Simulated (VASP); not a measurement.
# SiO2 (P6_322) in VASP: settings compared, part 2 of 2

VASP 6.6.1. The steps go on from the part before.

## 3. Single point, LDA

This run uses another cell than the first one, of 15.51 Å³/atom.

INCAR

```
ALGO = Normal
EDIFF = 1E-7
ENCUT = 520
ISIF = 2
ISMEAR = -1
LASPH = T
LCHARG = F
LREAL = F
LWAVE = F
NBANDS = 44
NELM = 80
PREC = Accurate
SIGMA = 0.02
```

KPOINTS

```
k-points
0
Gamma
  6 6 4
```

POSCAR

```
SiO2
1.0
    5.0162078478      0.0000000000      0.0000000000
   -2.5081039239      4.3441634268      0.0000000000
    0.0000000000      0.0000000000      8.5389508951
Si O
4 8
Direct
    0.6666666667      0.3333333333      0.9370550348
    0.6666666667      0.3333333333      0.5629449652
    0.3333333333      0.6666666667      0.0629449652
    0.3333333333      0.6666666667      0.4370550348
    0.0000000000      0.4123193374      0.0000000000
    0.4123193374      0.4123193374      0.5000000000
    0.5876806626      0.0000000000      0.5000000000
    0.5876806626      0.5876806626      0.0000000000
    0.0000000000      0.5876806626      0.5000000000
    0.6666666667      0.3333333333      0.7500000000
    0.3333333333      0.6666666667      0.2500000000
    0.4123193374      0.0000000000      0.0000000000
```

Potentials or basis: VASP PAW LDA potentials, release 64 (Si, O).

Started as:

```sh
$ cat potpaw_LDA.64/Si/POTCAR potpaw_LDA.64/O/POTCAR > POTCAR
$ mpirun -np 1 vasp_std > vasp.out
```

OUTCAR:

```text
EDIFF = 1E-7
   ENCUT = 520
   ISIF = 2
   ISMEAR = -1
   LASPH = T
   LREAL = F
   NELM = 80
   PREC = Accurate

 ion  position               nearest neighbor table
   1  0.667  0.333  0.937-  10 1.60   5 1.61  12 1.61   8 1.61   3 3.09   3 3.09   3 3.09
   2  0.667  0.333  0.563-  10 1.60   7 1.61   9 1.61   6 1.61   4 3.09   4 3.09   4 3.09
   3  0.333  0.667  0.063-  11 1.60  12 1.61   5 1.61   8 1.61   1 3.09   1 3.09   1 3.09
   4  0.333  0.667  0.437-  11 1.60   9 1.61   7 1.61   6 1.61   2 3.09   2 3.09   2 3.09
   5  0.000  0.412  0.000-   1 1.61   3 1.61
   6  0.412  0.412  0.500-   4 1.61   2 1.61
   7  0.588  0.000  0.500-   2 1.61   4 1.61
   8  0.588  0.588  0.000-   1 1.61   3 1.61
   9  0.000  0.588  0.500-   4 1.61   2 1.61
  10  0.667  0.333  0.750-   1 1.60   2 1.60
  11  0.333  0.667  0.250-   3 1.60   4 1.60
  12  0.412  0.000  0.000-   3 1.61   1 1.61

  LATTYP: Found a hexagonal cell.
 ALAT       =     5.0162078478
 C/A-ratio  =     1.7022721455

  Lattice vectors:

 A1 = (   5.0162078478,   0.0000000000,   0.0000000000)
 A2 = (  -2.5081039239,   4.3441634268,   0.0000000000)
 A3 = (   0.0000000000,   0.0000000000,   8.5389508951)

Analysis of symmetry for initial positions (statically):
=====================================================================
 Subroutine PRICEL returns:
 Original cell was already a primitive cell.

 Routine SETGRP: Setting up the symmetry group for a
 hexagonal supercell.

 Subroutine GETGRP returns: Found 12 space group operations
 (whereof  6 operations were pure point group operations)
 out of a pool of 24 trial point group operations.

The static configuration has the point symmetry D_3 .
 The point group associated with its full space group is D_6 .

Analysis of symmetry for dynamics (positions and initial velocities):
=====================================================================
 Subroutine PRICEL returns:
 Original cell was already a primitive cell.

 Routine SETGRP: Setting up the symmetry group for a
 hexagonal supercell.

 Subroutine GETGRP returns: Found 12 space group operations
 (whereof  6 operations were pure point group operations)
 out of a pool of 24 trial point group operations.

The dynamic configuration has the point symmetry D_3 .
 The point group associated with its full space group is D_6 .

 Subroutine INISYM returns: Found 12 space group operations
 (whereof  6 operations are pure point group operations),
 and found     1 'primitive' translations

----------------------------------------------------------------------------------------

                                     Primitive cell

  volume of cell :     186.0742

  direct lattice vectors                    reciprocal lattice vectors
     5.016207848  0.000000000  0.000000000     0.199353781  0.115096959  0.000000000
    -2.508103924  4.344163427  0.000000000     0.000000000  0.230193918  0.000000000
     0.000000000  0.000000000  8.538950895     0.000000000  0.000000000  0.117110405

  length of vectors
     5.016207848  5.016207848  8.538950895     0.230193918  0.230193918  0.117110405

[... 78 lines left out ...]
   k-points           NKPTS =     21   k-points in BZ     NKDIM =     21   number of bands    NBANDS=     44
   number of dos      NEDOS =    301   number of ions     NIONS =     12
   total plane-waves  NPLWV = 102400
   dimension x,y,z NGX =    40 NGY =   40 NGZ =   64
   dimension x,y,z NGXF=    80 NGYF=   80 NGZF=  128
   ions per type =               4   8
   NGX,Y,Z   is equivalent  to a cutoff of  13.26, 13.26, 12.46 a.u.
   NGXF,Y,Z  is equivalent  to a cutoff of  26.51, 26.51, 24.92 a.u.
 SYSTEM =  unknown system
   PREC   = accura    normal or accurate (medium, high low for compatibility)
   ISTART =      0    job   : 0-new  1-cont  2-samecut
   ICHARG =      2    charge: 1-file 2-atom 10-const
   ISPIN  =      1    spin polarized calculation?
   LNONCOLLINEAR =      F non collinear calculations
   LSORBIT =      F    spin-orbit coupling
   LASPH  =      T    aspherical Exc in radial PAW
   ENCUT  =  520.0 eV  38.22 Ry    6.18 a.u.   9.33  9.33 15.88*2*pi/ulx,y,z
   NELM   =     80;   NELMIN=  2; NELMDL= -5     # of ELM steps
   EDIFF  = 0.1E-06   stopping-criterion for ELM
   LREAL  =      F    real-space projection
   EDIFFG = 0.1E-05   stopping-criterion for IOM
   NSW    =      0    number of steps for IOM
   IBRION =     -1    ionic relax: 0-MD 1-quasi-New 2-CG
   NFREE  =      0    steps in history (QN), initial steepest desc. (CG)
   ISIF   =      2    stress and relaxation
   ISYM   =      2    0-nonsym 1-usesym 2-fastsym
   POTIM  = 0.5000    time-step for ionic-motion
   TEBEG  =    0.0;   TEEND  =   0.0 temperature during run
   PSTRESS=    0.0 pullay stress
   NELECT =      64.0000    total number of electrons
   NUPDOWN=      -1.0000    fix difference up-down
   EMIN   =  10.00;   EMAX   =-10.00  energy-range for DOS
   EFERMI =   0.00;   METHOD = LEGACY
   ISMEAR =    -1;   SIGMA  =   0.02  broadening in eV -4-tet -1-fermi 0-gaus
   EFERMI_NEDOS =   21; number of points for ismear=-14 and -15
   IALGO  =     38    algorithm
   IMIX   =      4    mixing-type and parameters
     AMIX     =   0.40;   BMIX     =  1.00
     AMIX_MAG =   1.60;   BMIX_MAG =  1.00
  volume/ion in A,a.u.               =      15.51       104.64
  Fermi-wavevector in a.u.,A,eV,Ry     =   1.147025  2.167562 17.900717  1.315666
  Thomas-Fermi vector in A             =   2.283706
   LORBIT       =      0    0 simple, 1 ext, 2 COOP (PROOUT), +10 PAW based schemes
   GGA     = CA    functional components
   LHFCALC =     F    Hartree Fock is set to
   AEXX    =    0.0000 exact exchange contribution
   IVDW    =     0    specifies the selected vdW correction
   LEPSILON=     F    determine dielectric tensor
   LRPA    =     F    only Hartree local field effects (RPA)
 non-spin polarized calculation
  energy-cutoff  :      520.00
  volume of cell :      186.07
 maximum number of plane-waves:      5059
 NGX is ok and might be reduce to    40

 number of electron      64.0000001 magnetization

 Free energy of the ion-electron system (eV)
  ---------------------------------------------------
  ext. energy  EPLUGINS =         0.00000000
  ---------------------------------------------------
  free energy    TOTEN  =      -103.70392104 eV

  energy without entropy =     -103.70392104  energy(sigma->0) =     -103.70392104

 E-fermi :  -0.1979     XC(G=0):  -8.4828

 val. band max:       -0.6131291006   @ k =   0.0000   0.0000   0.2500
 cond. band min:       4.8018745573   @ k =   0.0000   0.0000   0.0000
 fundamental gap:      5.4150036579
 Fermi energy:        -0.1979008750

 k-point     1 :       0.0000    0.0000    0.0000
  band No.  band energies     occupation
      1     -19.8965      2.00000
      2     -19.4837      2.00000
      3     -18.4194      2.00000
      4     -17.7339      2.00000
      5     -17.7217      2.00000
      6     -17.7217      2.00000
[... 976 lines left out ...]
     43      10.0824      0.00000
     44      10.0824      0.00000

------------------------ aborting loop because EDIFF is reached ----------------------------------------

  FORCE on cell =-STRESS in cart. coord.  units (eV):
  Direction    XX          YY          ZZ          XY          YZ          ZX
  --------------------------------------------------------------------------------------
  -------------------------------------------------------------------------------------
  Total        0.5619465      0.5619465      0.5509401      0.0000000     -0.0000000      0.0000000
  in kB        4.8385957      4.8385957      4.7438259      0.0000000     -0.0000000      0.0000000
  external PRESSURE =       4.8070057 kB  Pullay stress =       0.0000000 kB

 VOLUME and BASIS-vectors are now :
 -----------------------------------------------------------------------------
  energy-cutoff  :      520.00
  volume of cell :      186.07
      direct lattice vectors                 reciprocal lattice vectors
     5.016207848  0.000000000  0.000000000     0.199353781  0.115096959  0.000000000
    -2.508103924  4.344163427  0.000000000     0.000000000  0.230193918  0.000000000
     0.000000000  0.000000000  8.538950895     0.000000000  0.000000000  0.117110405

 POSITION                                       TOTAL-FORCE (eV/Angst)
 -----------------------------------------------------------------------------------
      2.50810      1.44805      8.00147        -0.000000     -0.000000     -0.015880
      2.50810      1.44805      4.80696        -0.000000     -0.000000      0.015880
     -0.00000      2.89611      0.53748        -0.000000     -0.000000      0.015880
     -0.00000      2.89611      3.73199        -0.000000     -0.000000     -0.015880
     -1.03414      1.79118      0.00000         0.012142     -0.021031      0.000000
      1.03414      1.79118      4.26948        -0.012142     -0.021031      0.000000
      2.94793      0.00000      4.26948         0.024284     -0.000000      0.000000
      1.47396      2.55298      0.00000         0.012142      0.021031      0.000000
     -1.47396      2.55298      4.26948        -0.012142      0.021031      0.000000
      2.50810      1.44805      6.40421        -0.000000     -0.000000      0.000000
     -0.00000      2.89611      2.13474        -0.000000     -0.000000      0.000000
      2.06828      0.00000      0.00000        -0.024284     -0.000000      0.000000
 -----------------------------------------------------------------------------------
    total drift:                               -0.000000      0.000000     -0.000000

  FREE ENERGIE OF THE ION-ELECTRON SYSTEM (eV)
  ---------------------------------------------------
  free  energy   TOTEN  =      -103.7039210410 eV

  energy  without entropy=     -103.7039210410  energy(sigma->0) =     -103.70392104
```

Wall time 99 s (1 thread of Intel Xeon 6975P-C (Granite Rapids), shared host); peak memory 0.3 GiB.

Results:

```
Free energy            : -103.7039 eV
Pressure               : 0.5 GPa
Largest force          : 0.024 eV/Å
Band gap on the k mesh : 5.42 eV (least direct gap 5.48 eV)
```

Forces in eV/Å, atoms in the order of the input:
```
Si   0.000  0.000 -0.016
Si   0.000  0.000  0.016
Si   0.000  0.000  0.016
Si   0.000  0.000 -0.016
O    0.012 -0.021  0.000
O   -0.012 -0.021  0.000
O    0.024  0.000  0.000
O    0.012  0.021  0.000
O   -0.012  0.021  0.000
O    0.000  0.000  0.000
O    0.000  0.000  0.000
O   -0.024  0.000  0.000
```

A k mesh can miss the band edges.

## 4. Single point, PBEsol

This run uses another cell than the first one, of 15.90 Å³/atom.

INCAR

```
SYSTEM = SiO2
ALGO = Normal ; EDIFF = 1E-7
ENCUT = 520 ; GGA = PS
ISIF = 2 ; ISMEAR = -1
LASPH = .True. ; LCHARG = .True.
LELF = .True. ; LREAL = .False.
LVHAR = .True. ; LWAVE = .False.
NBANDS = 44 ; NELM = 100
PREC = Accurate ; SIGMA = 0.02
```

KPOINTS

```
k-points
0
Gamma
  6 6 4
  0 0 0
```

POSCAR

```
SiO2
1.0
    5.0634470641      0.0000000000      0.0000000000
   -2.5317235321      4.3850737882      0.0000000000
    0.0000000000      0.0000000000      8.5941381489
Si O
4 8
Direct
    0.6666666667      0.3333333333      0.9371661547
    0.6666666667      0.3333333333      0.5628338453
    0.3333333333      0.6666666667      0.0628338453
    0.3333333333      0.6666666667      0.4371661547
    0.0000000000      0.4141965796      0.0000000000
    0.4141965796      0.4141965796      0.5000000000
    0.5858034204      0.0000000000      0.5000000000
    0.5858034204      0.5858034204      0.0000000000
    0.0000000000      0.5858034204      0.5000000000
    0.6666666667      0.3333333333      0.7500000000
    0.3333333333      0.6666666667      0.2500000000
    0.4141965796      0.0000000000      0.0000000000
```

Potentials or basis: VASP PAW PBE potentials, release 64 (Si, O).

Started as:

```sh
$ cat potpaw_PBE.64/Si/POTCAR potpaw_PBE.64/O/POTCAR > POTCAR
$ mpirun -np 1 vasp_std > vasp.out
```

Wall time 2.2 min (1 thread of Intel Xeon 6975P-C (Granite Rapids), shared host); peak memory 0.35 GiB.

Results (log left out):

```
Free energy            : -98.6716 eV
Pressure               : 0.4 GPa
Largest force          : 0.019 eV/Å
Band gap on the k mesh : 5.53 eV (least direct gap 5.59 eV)
```

Forces on the atoms (eV/Å):
```
Si   0.000  0.000 -0.009
Si   0.000  0.000  0.009
Si   0.000  0.000  0.009
Si   0.000  0.000 -0.009
O    0.009 -0.016  0.000
O   -0.009 -0.016  0.000
O    0.019  0.000  0.000
O    0.009  0.016  0.000
O   -0.009  0.016  0.000
O    0.000  0.000  0.000
O    0.000  0.000  0.000
O   -0.019  0.000  0.000
```

Levels at points of the mesh, in eV from the valence-band top:
```csv
k point,band 30,band 31,band 32,band 33,band 34,band 35
"(0.00, 0.00, 0.00)",-0.77,-0.06,-0.06,5.53,7.65,8.36
"(0.50, 0.00, 0.00)",-0.76,-0.64,-0.04,7.72,8.33,8.87
"(0.00, 0.00, 0.50)",-0.65,-0.19,-0.19,6.32,6.32,9.03
"(0.50, 0.00, 0.50)",-0.74,-0.37,-0.37,8.09,8.09,8.60
```

Caveat: the PAW data sets were made with another functional, which shifts forces and pressure a little.

## 5. Single point, PBE

INCAR

```
SYSTEM = SiO2
PREC = Accurate
ENCUT = 520
EDIFF = 1E-6
ISMEAR = -1
SIGMA = 0.02
LREAL = .FALSE.
LASPH = .TRUE.
NELM = 100
ALGO = Normal
ISIF = 2
LWAVE = .FALSE.
LCHARG = .FALSE.
GGA = PE
NBANDS = 44
```

KPOINTS

```
regular mesh
0
G
  6 6 4
  0 0 0
```

POSCAR

```
SiO2
1.0
    5.0993038454      0.0000000000      0.0000000000
   -2.5496519227      4.4161266717      0.0000000000
    0.0000000000      0.0000000000      8.6285752470
Si O
4 8
Direct
    0.6666666667      0.3333333333      0.9372042616
    0.6666666667      0.3333333333      0.5627957384
    0.3333333333      0.6666666667      0.0627957384
    0.3333333333      0.6666666667      0.4372042616
    0.0000000000      0.4173776230      0.0000000000
    0.4173776230      0.4173776230      0.5000000000
    0.5826223770      0.0000000000      0.5000000000
    0.5826223770      0.5826223770      0.0000000000
    0.0000000000      0.5826223770      0.5000000000
    0.6666666667      0.3333333333      0.7500000000
    0.3333333333      0.6666666667      0.2500000000
    0.4173776230      0.0000000000      0.0000000000
```

Started as:

```sh
$ cat potpaw_PBE.64/Si/POTCAR potpaw_PBE.64/O/POTCAR > POTCAR
$ mpirun -np 1 vasp_std > vasp.out
```

Run time: 1.8 min. Hardware: 1 thread of Intel Xeon 6975P-C (Granite Rapids), shared host; peak memory 0.34 GiB.

It converged, with:

| Item | Value |
| --- | --- |
| Free energy | -94.9329 eV |
| Pressure | 0.1 GPa |
| Largest force | 0.011 eV/Å |
| Band gap on the k mesh | 5.46 eV (least direct gap 5.51 eV) |

Forces in eV/Å, atoms in the order of the input:
```
Si   0.000  0.000 -0.011
Si   0.000  0.000  0.011
Si   0.000  0.000  0.011
Si   0.000  0.000 -0.011
O   -0.003  0.005  0.000
O    0.003  0.005  0.000
O   -0.005  0.000  0.000
O   -0.003 -0.005  0.000
O    0.003 -0.005  0.000
O    0.000  0.000  0.000
O    0.000  0.000  0.000
O    0.005  0.000  0.000
```

Levels at points of the mesh, in eV from the valence-band top:
```
           k point  band 29  band 30  band 31  band 32  band 33  band 34  band 35  band 36
(0.00, 0.00, 0.00)    -0.77    -0.71    -0.05    -0.05     5.46     7.58     8.26     8.70
(0.50, 0.00, 0.00)    -0.92    -0.74    -0.62    -0.04     7.63     8.21     8.81     9.03
(0.00, 0.00, 0.50)    -0.62    -0.62    -0.19    -0.19     6.24     6.24     9.09     9.09
(0.50, 0.00, 0.50)    -0.72    -0.72    -0.36    -0.36     8.01     8.01     8.50     8.50
```

A k mesh can miss the band edges.

## 6. Single point, r2SCAN

This run uses another cell than the first one, of 15.67 Å³/atom.

POSCAR

```
SiO2
1.0
    5.0355478357      0.0000000000      0.0000000000
   -2.5177739179      4.3609123477      0.0000000000
    0.0000000000      0.0000000000      8.5652423455
Si O
4 8
Direct
    0.6666666667      0.3333333333      0.9370353742
    0.6666666667      0.3333333333      0.5629646258
    0.3333333333      0.6666666667      0.0629646258
    0.3333333333      0.6666666667      0.4370353742
    0.0000000000      0.4131834325      0.0000000000
    0.4131834325      0.4131834325      0.5000000000
    0.5868165675      0.0000000000      0.5000000000
    0.5868165675      0.5868165675      0.0000000000
    0.0000000000      0.5868165675      0.5000000000
    0.6666666667      0.3333333333      0.7500000000
    0.3333333333      0.6666666667      0.2500000000
    0.4131834325      0.0000000000      0.0000000000
```

INCAR.step1

```
PREC     = Accurate       # precision mode
ENCUT    = 520            # plane-wave cutoff, eV
ISMEAR   = -1             # smearing method
SIGMA    = 0.02           # smearing width, eV
LREAL    = F              # projectors in reciprocal space
LASPH    = T              # aspherical terms in the spheres
NELM     = 100            # most SCF steps
NBANDS   = 44             # bands
GGA      = PE             # functional
ALGO     = Normal         # electronic algorithm
EDIFF    = 1E-4           # SCF threshold, eV
LWAVE    = T              # write WAVECAR
LCHARG   = F              # write CHGCAR
```

INCAR.step2

```
PREC     = Accurate       # precision mode
ENCUT    = 520            # plane-wave cutoff, eV
EDIFF    = 1E-7           # SCF threshold, eV
ISMEAR   = -1             # smearing method
SIGMA    = 0.02           # smearing width, eV
LREAL    = F              # projectors in reciprocal space
LASPH    = T              # aspherical terms in the spheres
NELM     = 100            # most SCF steps
ALGO     = Normal         # electronic algorithm
ISIF     = 2              # what is computed and relaxed
LWAVE    = F              # write WAVECAR
LCHARG   = T              # write CHGCAR
METAGGA  = R2SCAN         # meta-GGA
LMIXTAU  = T            
LELF     = T              # ELF
LVHAR    = T            
NBANDS   = 44             # bands
ISTART   = 1
```

KPOINTS

```
regular mesh
0
Gamma
  6 6 4
```

Potentials or basis: VASP PAW PBE potentials, release 64 (Si, O).

Started as:

```sh
$ cat potpaw_PBE.64/Si/POTCAR potpaw_PBE.64/O/POTCAR > POTCAR
$ cp INCAR.step1 INCAR
$ mpirun -np 1 vasp_std > vasp.out
$ cp INCAR.step2 INCAR
$ mpirun -np 1 vasp_std > vasp.out
```

Run time: 6.8 min. Hardware: 1 thread of Intel Xeon 6975P-C (Granite Rapids), shared host; peak memory 0.4 GiB.

The run converged. Its results:

| Property | Result |
| --- | --- |
| Free energy | -119.1139 eV |
| Pressure | 0.1 GPa |
| Largest force | 0.012 eV/Å |
| Band gap on the k mesh | 6.18 eV (least direct gap 6.24 eV) |

Forces in eV/Å, atoms in the order of the input:
```
Si   0.000  0.000 -0.012
Si   0.000  0.000  0.012
Si   0.000  0.000  0.012
Si   0.000  0.000 -0.012
O   -0.001  0.001  0.000
O    0.001  0.001  0.000
O   -0.002  0.000  0.000
O   -0.001 -0.001  0.000
O    0.001 -0.001  0.000
O    0.000  0.000  0.000
O    0.000  0.000  0.000
O    0.002  0.000  0.000
```

Levels at points of the mesh, in eV from the valence-band top:
| k point | band 30 | band 31 | band 32 | band 33 | band 34 | band 35 |
| --- | --- | --- | --- | --- | --- | --- |
| (0.00, 0.00, 0.00) | -0.79 | -0.06 | -0.06 | 6.18 | 8.69 | 8.79 |
| (0.50, 0.00, 0.00) | -0.76 | -0.65 | -0.04 | 8.54 | 8.90 | 9.43 |
| (0.00, 0.00, 0.50) | -0.65 | -0.19 | -0.19 | 6.99 | 6.99 | 10.16 |
| (0.50, 0.00, 0.50) | -0.75 | -0.37 | -0.37 | 9.01 | 9.01 | 9.15 |

Caveat: the PAW data sets were made with another functional, which shifts forces and pressure a little.

## 7. The runs side by side

```csv
task,level,potentials or basis,cell,cutoff (eV),gap on the mesh (eV),pressure (GPa),largest force (eV/Å)
relaxation of cell and atoms,PBEsol,"VASP PAW PBE potentials, release 64 (Si, O)","relaxed from a = 5.099, b = 5.099, c = 8.629 Å, angles 90.0, 90.0, 120.0°, 12 atoms, atomic positions A",600,5.53,0.0,-
single point,LDA,"VASP PAW LDA potentials, release 64 (Si, O)","a = 5.016, b = 5.016, c = 8.539 Å, angles 90.0, 90.0, 120.0°, 12 atoms, atomic positions B",520,5.42,0.5,0.02
single point,PBEsol,"VASP PAW PBE potentials, release 64 (Si, O)","a = 5.063, b = 5.063, c = 8.594 Å, angles 90.0, 90.0, 120.0°, 12 atoms, atomic positions C",520,5.53,0.4,0.02
single point,PBE,"VASP PAW PBE potentials, release 64 (Si, O)","a = 5.099, b = 5.099, c = 8.629 Å, angles 90.0, 90.0, 120.0°, 12 atoms, atomic positions A",520,5.46,0.1,0.01
single point,r2SCAN,"VASP PAW PBE potentials, release 64 (Si, O)","a = 5.036, b = 5.036, c = 8.565 Å, angles 90.0, 90.0, 120.0°, 12 atoms, atomic positions D",520,6.18,0.1,0.01
```

Alike in all rows: no spin polarisation; k mesh 6 × 6 × 4; smearing fermi-dirac 0.02 eV.

Caveats: the PAW data sets were made with another functional, which shifts forces and pressure a little (at least some runs).

Total energies depend on the potentials used, so only differences within one code and one set of settings carry meaning.
